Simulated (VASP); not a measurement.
# Ge (Fd-3m) in VASP: single point with PBE+D3(BJ)

Aim: the single point of Ge with PBE+D3(BJ).

Everything below comes from runs of VASP 6.6.1. Logs are shortened: lines on timing, memory, paths and dates and some standing lists are left out, and cuts for length are marked.

### 1 The cell of the first run

Symmetry: Fd-3m, No. 227, cubic system. Conventional cell: a = 5.700 Å, b = 5.700 Å, c = 5.700 Å, α = 90.00°, β = 90.00°, γ = 90.00°. Within 3.3 Å of Ge (site symmetry -43m) lie 4 Ge at 2.47 Å.

### 2 Single point, PBE+D3(BJ)

File POSCAR:

```
Ge
1.0
    0.0000000000      2.8500629891      2.8500629891
    2.8500629891      0.0000000000      2.8500629891
    2.8500629891      2.8500629891      0.0000000000
Ge
2
Direct
    0.0000000000      0.0000000000      0.0000000000
    0.2500000000      0.2500000000      0.2500000000
```

File INCAR.step1:

```
SYSTEM = Ge
PREC = Accurate
ENCUT = 410
EDIFF = 1E-6
ISMEAR = 0
SIGMA = 0.1
LREAL = .False.
LASPH = .True.
NELM = 120
ALGO = Normal
ISIF = 2
LWAVE = .False.
LCHARG = .True.
GGA = PE
IVDW = 12
NBANDS = 21
GGA_COMPAT = .False.
NEDOS = 2001
LORBIT = 11
```

File KPOINTS.step1:

```
Automatic mesh
0
Gamma
  12 12 12
  0 0 0
```

File INCAR.step2:

```
SYSTEM = Ge
PREC = Accurate
ENCUT = 410
EDIFF = 1E-6
ISMEAR = -5
SIGMA = 0.1
LREAL = .False.
LASPH = .True.
NELM = 120
ALGO = Normal
ISIF = 2
LWAVE = .False.
LCHARG = .False.
GGA = PE
IVDW = 12
LORBIT = 11
NEDOS = 1001
ICHARG = 11
GGA_COMPAT = .False.
```

File KPOINTS.step2:

```
Automatic mesh
0
Gamma
  18 18 18
  0 0 0
```

Potentials or basis: VASP PAW PBE potentials, release 64 (Ge_d).

On the command line:

```
cat potpaw_PBE.64/Ge_d/POTCAR > POTCAR
cp INCAR.step1 INCAR
cp KPOINTS.step1 KPOINTS
mpirun -np 1 vasp_std > vasp.out
cp INCAR.step2 INCAR
cp KPOINTS.step2 KPOINTS
mpirun -np 1 vasp_std > vasp.out
```

OUTCAR:

```text
SYSTEM = Ge
   PREC = Accurate
   ENCUT = 410
   EDIFF = 1E-6
   ISMEAR = -5
   LREAL = .False.
   LASPH = .True.
   NELM = 120
   ISIF = 2
   GGA = PE
   IVDW = 12
   LORBIT = 11
   ICHARG = 11
 IVDW          = 12

 ion  position               nearest neighbor table
   1  0.000  0.000  0.000-   2 2.47   2 2.47   2 2.47   2 2.47
   2  0.250  0.250  0.250-   1 2.47   1 2.47   1 2.47   1 2.47

  LATTYP: Found a face centered cubic cell.
 ALAT       =     5.7001259782

  Lattice vectors:

 A1 = (   0.0000000000,   2.8500629891,   2.8500629891)
 A2 = (   2.8500629891,   0.0000000000,   2.8500629891)
 A3 = (   2.8500629891,   2.8500629891,   0.0000000000)

Analysis of symmetry for initial positions (statically):
=====================================================================
 Subroutine PRICEL returns:
 Original cell was already a primitive cell.

 Routine SETGRP: Setting up the symmetry group for a
 face centered cubic supercell.

 Subroutine GETGRP returns: Found 48 space group operations
 (whereof 24 operations were pure point group operations)
 out of a pool of 48 trial point group operations.

The static configuration has the point symmetry T_d .
 The point group associated with its full space group is O_h .

Analysis of symmetry for dynamics (positions and initial velocities):
=====================================================================
 Subroutine PRICEL returns:
 Original cell was already a primitive cell.

 Routine SETGRP: Setting up the symmetry group for a
 face centered cubic supercell.

 Subroutine GETGRP returns: Found 48 space group operations
 (whereof 24 operations were pure point group operations)
 out of a pool of 48 trial point group operations.

The dynamic configuration has the point symmetry T_d .
 The point group associated with its full space group is O_h .

 Subroutine INISYM returns: Found 48 space group operations
 (whereof 24 operations are pure point group operations),
 and found     1 'primitive' translations

----------------------------------------------------------------------------------------

                                     Primitive cell

  volume of cell :      46.3013

  direct lattice vectors                    reciprocal lattice vectors
     0.000000000  2.850062989  2.850062989    -0.175434719  0.175434719  0.175434719
     2.850062989  0.000000000  2.850062989     0.175434719 -0.175434719  0.175434719
     2.850062989  2.850062989  0.000000000     0.175434719  0.175434719 -0.175434719

  length of vectors
     4.030597733  4.030597733  4.030597733     0.303861847  0.303861847  0.303861847

  position of ions in fractional coordinates (direct lattice)
     0.000000000  0.000000000  0.000000000
     0.250000000  0.250000000  0.250000000

  ion indices of the primitive-cell ions
   primitive index   ion index
                 1           1
                 2           2

----------------------------------------------------------------------------------------

 KPOINTS: Automatic mesh

Automatic generation of k-mesh.
 Grid dimensions read from file:
 generate k-points for:   18   18   18

 Generating k-lattice:

  Cartesian coordinates                     Fractional coordinates (reciprocal lattice)
    -0.009746373  0.009746373  0.009746373     0.055555556  0.000000000  0.000000000
     0.009746373 -0.009746373  0.009746373     0.000000000  0.055555556  0.000000000
     0.009746373  0.009746373 -0.009746373     0.000000000  0.000000000  0.055555556

  Length of vectors
     0.016881214  0.016881214  0.016881214

  Shift w.r.t. Gamma in fractional coordinates (k-lattice)
     0.000000000  0.000000000  0.000000000

 TETIRR: Found    806 inequivalent tetrahedra from    34992

 Subroutine IBZKPT returns following result:
 ===========================================

 Found    195 irreducible k-points:

 Following reciprocal coordinates:
            Coordinates               Weight
  0.000000  0.000000  0.000000      1.000000
  0.055556  0.000000  0.000000      8.000000
  0.111111  0.000000  0.000000      8.000000
  0.166667  0.000000  0.000000      8.000000
  0.222222  0.000000  0.000000      8.000000
  0.277778  0.000000  0.000000      8.000000
[... 16 lines left out ...]
 -0.277778  0.055556  0.000000     24.000000
 -0.222222  0.055556  0.000000     24.000000
 [... further k-points ...]
   k-points           NKPTS =    195   k-points in BZ     NKDIM =    195   number of bands    NBANDS=     18
   number of dos      NEDOS =   1001   number of ions     NIONS =      2
   total plane-waves  NPLWV =  21952
   dimension x,y,z NGX =    28 NGY =   28 NGZ =   28
   dimension x,y,z NGXF=    56 NGYF=   56 NGZF=   56
   ions per type =               2
   NGX,Y,Z   is equivalent  to a cutoff of  11.55, 11.55, 11.55 a.u.
   NGXF,Y,Z  is equivalent  to a cutoff of  23.10, 23.10, 23.10 a.u.
 SYSTEM =  Ge
   PREC   = accura    normal or accurate (medium, high low for compatibility)
   ISTART =      0    job   : 0-new  1-cont  2-samecut
   ICHARG =     11    charge: 1-file 2-atom 10-const
   ISPIN  =      1    spin polarized calculation?
   LNONCOLLINEAR =      F non collinear calculations
   LSORBIT =      F    spin-orbit coupling
   LASPH  =      T    aspherical Exc in radial PAW
   ENCUT  =  410.0 eV  30.13 Ry    5.49 a.u.   6.65  6.65  6.65*2*pi/ulx,y,z
   NELM   =    120;   NELMIN=  2; NELMDL=  0     # of ELM steps
   EDIFF  = 0.1E-05   stopping-criterion for ELM
   LREAL  =      F    real-space projection
   EDIFFG = 0.1E-04   stopping-criterion for IOM
   NSW    =      0    number of steps for IOM
   IBRION =     -1    ionic relax: 0-MD 1-quasi-New 2-CG
   NFREE  =      0    steps in history (QN), initial steepest desc. (CG)
   ISIF   =      2    stress and relaxation
   ISYM   =      2    0-nonsym 1-usesym 2-fastsym
   POTIM  = 0.5000    time-step for ionic-motion
   TEBEG  =    0.0;   TEEND  =   0.0 temperature during run
   PSTRESS=    0.0 pullay stress
   NELECT =      28.0000    total number of electrons
   NUPDOWN=      -1.0000    fix difference up-down
   EMIN   =  10.00;   EMAX   =-10.00  energy-range for DOS
   EFERMI =   0.00;   METHOD = LEGACY
   ISMEAR =    -5;   SIGMA  =   0.10  broadening in eV -4-tet -1-fermi 0-gaus
   EFERMI_NEDOS =   21; number of points for ismear=-14 and -15
   IALGO  =     38    algorithm
   IMIX   =      4    mixing-type and parameters
     AMIX     =   0.40;   BMIX     =  1.00
     AMIX_MAG =   1.60;   BMIX_MAG =  1.00
  volume/ion in A,a.u.               =      23.15       156.23
  Fermi-wavevector in a.u.,A,eV,Ry     =   1.384405  2.616145 26.076603  1.916576
  Thomas-Fermi vector in A             =   2.508912
   LORBIT       =     11    0 simple, 1 ext, 2 COOP (PROOUT), +10 PAW based schemes
   GGA     = PE    functional components
   LHFCALC =     F    Hartree Fock is set to
   AEXX    =    0.0000 exact exchange contribution
   IVDW    =    12    specifies the selected vdW correction
   LEPSILON=     F    determine dielectric tensor
   LRPA    =     F    only Hartree local field effects (RPA)
 non-spin polarized calculation
 Fermi weights with tetrahedron method with Bloechl corrections
  energy-cutoff  :      410.00
  volume of cell :       46.30
 maximum number of plane-waves:       895

 number of electron      27.9999974 magnetization

 Free energy of the ion-electron system (eV)
  ---------------------------------------------------
  ext. energy  EPLUGINS =         0.00000000
  ---------------------------------------------------
  free energy    TOTEN  =        -9.02919639 eV

  energy without entropy =       -9.02919639  energy(sigma->0) =       -9.02919639

 E-fermi :   4.7734     XC(G=0):  -9.8191

 val. band max:        4.7720635676   @ k =   0.0000   0.0000   0.0000
 cond. band min:       4.7720651713   @ k =   0.0000   0.0000   0.0000
 fundamental gap:      0.0000016038
 Fermi energy:         4.7734125036

 k-point     1 :       0.0000    0.0000    0.0000
  band No.  band energies     occupation
      1     -20.0045      2.00000
      2     -20.0045      2.00000
      3     -20.0045      2.00000
      4     -19.9697      2.00000
      5     -19.9697      2.00000
      6     -19.7717      2.00000
[... 10 lines left out ...]
     17       7.3209      0.00000
     18       7.3209      0.00000

 k-point     2 :       0.0556    0.0000    0.0000
  band No.  band energies     occupation
      1     -20.0063      2.00000
      2     -20.0063      2.00000
      3     -20.0038      2.00000
      4     -19.9671      2.00000
      5     -19.9671      2.00000
      6     -19.7751      2.00000
[... 10 lines left out ...]
     17       7.4225      0.00000
     18       7.4695      0.00000

 k-point     3 :       0.1111    0.0000    0.0000
  band No.  band energies     occupation
      1     -20.0106      2.00000
      2     -20.0106      2.00000
      3     -20.0024      2.00000
      4     -19.9609      2.00000
      5     -19.9609      2.00000
      6     -19.7813      2.00000
[... 10 lines left out ...]
     17       7.6799      0.00000
     18       8.0070      0.00000

 k-point     4 :       0.1667    0.0000    0.0000
  band No.  band energies     occupation
      1     -20.0154      2.00000
      2     -20.0154      2.00000
      3     -20.0003      2.00000
      4     -19.9534      2.00000
      5     -19.9534      2.00000
      6     -19.7877      2.00000
[... 10 lines left out ...]
     17       7.9958      0.00000
     18       8.8415      0.00000

 k-point     5 :       0.2222    0.0000    0.0000
  band No.  band energies     occupation
      1     -20.0197      2.00000
      2     -20.0197      2.00000
      3     -19.9973      2.00000
      4     -19.9462      2.00000
      5     -19.9462      2.00000
      6     -19.7934      2.00000
[... 10 lines left out ...]
     17       8.2765      0.00000
     18       9.7905      0.00000

 k-point     6 :       0.2778    0.0000    0.0000
  band No.  band energies     occupation
      1     -20.0229      2.00000
      2     -20.0229      2.00000
      3     -19.9946      2.00000
      4     -19.9400      2.00000
      5     -19.9400      2.00000
      6     -19.7980      2.00000
[... 10 lines left out ...]
     17       8.4584      0.00000
     18      10.7788      0.00000

 k-point     7 :       0.3333    0.0000    0.0000
  band No.  band energies     occupation
      1     -20.0250      2.00000
      2     -20.0250      2.00000
      3     -19.9920      2.00000
      4     -19.9354      2.00000
      5     -19.9354      2.00000
      6     -19.8011      2.00000
[... 10 lines left out ...]
     17       8.5332      0.00000
     18      11.6999      0.00000

 k-point     8 :       0.3889    0.0000    0.0000
  band No.  band energies     occupation
      1     -20.0264      2.00000
      2     -20.0264      2.00000
      3     -19.9897      2.00000
      4     -19.9322      2.00000
      5     -19.9322      2.00000
      6     -19.8029      2.00000
[... 10 lines left out ...]
     17       8.5390      0.00000
     18      11.9949      0.00000
[... 229 lines left out ...]
     17       8.6625      0.00000
     18      12.0504      0.00000

 k-point    20 :      -0.4444    0.0556    0.0000
  band No.  band energies     occupation
      1     -20.0299      2.00000
      2     -20.0284      2.00000
      3     -19.9839      2.00000
      4     -19.9299      2.00000
      5     -19.9272      2.00000
      6     -19.8074      2.00000
[... 10 lines left out ...]
     17       8.6020      0.00000
     18      12.0664      0.00000

 k-point    21 :      -0.3889    0.0556    0.0000
  band No.  band energies     occupation
      1     -20.0285      2.00000
      2     -20.0285      2.00000
      3     -19.9855      2.00000
      4     -19.9326      2.00000
      5     -19.9272      2.00000
      6     -19.8086      2.00000
[... 10 lines left out ...]
     17       8.5639      0.00000
     18      12.0489      0.00000

 k-point    22 :      -0.3333    0.0556    0.0000
  band No.  band energies     occupation
      1     -20.0278      2.00000
      2     -20.0264      2.00000
      3     -19.9882      2.00000
      4     -19.9360      2.00000
      5     -19.9289      2.00000
      6     -19.8084      2.00000
[... 10 lines left out ...]
     17       8.6326      0.00000
     18      11.7017      0.00000

 k-point    23 :      -0.2778    0.0556    0.0000
  band No.  band energies     occupation
      1     -20.0264      2.00000
      2     -20.0235      2.00000
      3     -19.9916      2.00000
      4     -19.9405      2.00000
      5     -19.9328      2.00000
      6     -19.8064      2.00000
[... 10 lines left out ...]
     17       8.6348      0.00000
     18      10.9253      0.00000

 k-point    24 :      -0.2222    0.0556    0.0000
  band No.  band energies     occupation
      1     -20.0237      2.00000
      2     -20.0198      2.00000
      3     -19.9955      2.00000
      4     -19.9462      2.00000
      5     -19.9387      2.00000
      6     -19.8025      2.00000
[... 10 lines left out ...]
     17       8.4945      0.00000
     18      10.0944      0.00000

 [... further k-points ...]

------------------------ aborting loop because EDIFF is reached ----------------------------------------

 Edisp (eV)   -0.58077

 E8    (eV) :    -0.2602

  FORCE on cell =-STRESS in cart. coord.  units (eV):
  Direction    XX          YY          ZZ          XY          YZ          ZX
  --------------------------------------------------------------------------------------
  -------------------------------------------------------------------------------------
  Total      -0.20489    -0.20489    -0.20489     0.00000     0.00000    -0.00000
  in kB      -7.09000    -7.09000    -7.09000     0.00000     0.00000    -0.00000
  external pressure =       -7.09 kB  Pullay stress =        0.00 kB

 VOLUME and BASIS-vectors are now :
 -----------------------------------------------------------------------------
  energy-cutoff  :      410.00
  volume of cell :       46.30
      direct lattice vectors                 reciprocal lattice vectors
     0.000000000  2.850062989  2.850062989    -0.175434719  0.175434719  0.175434719
     2.850062989  0.000000000  2.850062989     0.175434719 -0.175434719  0.175434719
     2.850062989  2.850062989  0.000000000     0.175434719  0.175434719 -0.175434719

 POSITION                                       TOTAL-FORCE (eV/Angst)
 -----------------------------------------------------------------------------------
      0.00000      0.00000      0.00000         0.000000      0.000000      0.000000
      1.42503      1.42503      1.42503        -0.000000     -0.000000     -0.000000
 -----------------------------------------------------------------------------------
    total drift:                                0.000000      0.000000      0.000000

  FREE ENERGIE OF THE ION-ELECTRON SYSTEM (eV)
  ---------------------------------------------------
  free  energy   TOTEN  =        -9.6099673740 eV

  energy  without entropy=       -9.6099673740  energy(sigma->0) =       -9.60996737

 total charge

# of ion       s       p       d       tot
------------------------------------------
    1        1.133   1.241  10.020  12.394
    2        1.133   1.241  10.020  12.394
--------------------------------------------------
tot          2.265   2.483  20.040  24.788
```

Wall time 99 s (1 thread of Intel Xeon 8481C, shared host); peak memory 0.23 GiB.

Results:

```
Valence electrons inside the program's atomic spheres : Ge 12.39
Dispersion energy per atom                            : -0.290 eV
```
